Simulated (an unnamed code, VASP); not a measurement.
**GaAs: VASP beside the unnamed code**

The input POSCAR:

```
GaAs
1.0
    0.0000000000      2.8268500000      2.8268500000
    2.8268500000      0.0000000000      2.8268500000
    2.8268500000      2.8268500000      0.0000000000
As Ga
1 1
Direct
    0.7500000000      0.7500000000      0.7500000000
    0.0000000000      0.0000000000      0.0000000000
```

The input INCAR.step1:

```
PREC = Accurate
ENCUT = 520
EDIFF = 1E-5
ISMEAR = 0
SIGMA = 0.01
LREAL = F
LASPH = T
NELM = 80
ALGO = Normal
ISIF = 2
LWAVE = T
LCHARG = F
GGA = PE
NBANDS = 16
```

Contents of INCAR.step2:

```
PREC = Accurate
ENCUT = 520
EDIFF = 1E-6
ISMEAR = 0
SIGMA = 0.01
LREAL = F
LASPH = T
NELM = 80
ALGO = Normal
ISIF = 2
LWAVE = F
LCHARG = F
GGA = PE
LHFCALC = T
HFSCREEN = 0.2079
PRECFOCK = Normal
ISTART = 1
NBANDS = 16
```

The input KPOINTS:

```
regular mesh
0
Gamma
  6 6 6
```

File input:

```
crystal:
  lattice:
    - [0.0, 2.82685, 2.82685]
    - [2.82685, 0.0, 2.82685]
    - [2.82685, 2.82685, 0.0]
  atoms:
    - { symbol: As, position: [0.75, 0.75, 0.75] }
    - { symbol: Ga, position: [0.0, 0.0, 0.0] }
kpoints:
  mp_grid: { grid: [6, 6, 6] }
  band_path:
    path:
      - [0.0, 0.0, 0.0]
      - [-0.5, -0.5, 0.0]
      - [-0.375, -0.375, 0.25]
      - [-0.375, 0.0, 0.375]
      - [0.0, 0.0, 0.5]
      - [-0.5, -0.25, 0.25]
    npoints: 1
hamiltonian:
  xc: hse06
scf:
  occupations: { method: fixed }
  n_extra_bands: 4
output:
  forces: true
  stress: true
  eigenvalues: true
```

Alike in both runs: functional HSE06; k mesh 6 × 6 × 6; no spin polarisation.

```csv
,VASP,unnamed code
version,VASP 6.6.1,unnamed code
potentials or method,"VASP PAW PBE potentials, release 64 (As, Ga_d)",unnamed-code PAW
plane-wave cutoff (eV),520,420
occupations,"gaussian, width 0.01 eV",fixed
valence electrons in the cell,18,28
task,single point,band structure
```

VASP gave:

- gap on the k mesh at the Fermi level (eV): 1.42
- least direct gap on the mesh (eV): 1.42
- pressure (GPa): 1.0

What did the unnamed code give for the same quantities?

gap on the k mesh at the Fermi level (eV): 1.42; least direct gap on the mesh (eV): 1.42; pressure (GPa): 1.1.

VASP's potentials hold 18 valence electrons a cell and the unnamed code's 28, so a difference there can come from the potentials and not from the codes.

Time and hardware:

- unnamed code: 19 s of wall time on 1 NVIDIA H100 GPU, with 2 threads of an AMD EPYC 7R13 (Zen 3).

Each run was timed once on a shared host, so it is rough. A time includes anything else that the run computed. The unnamed code was a development build.
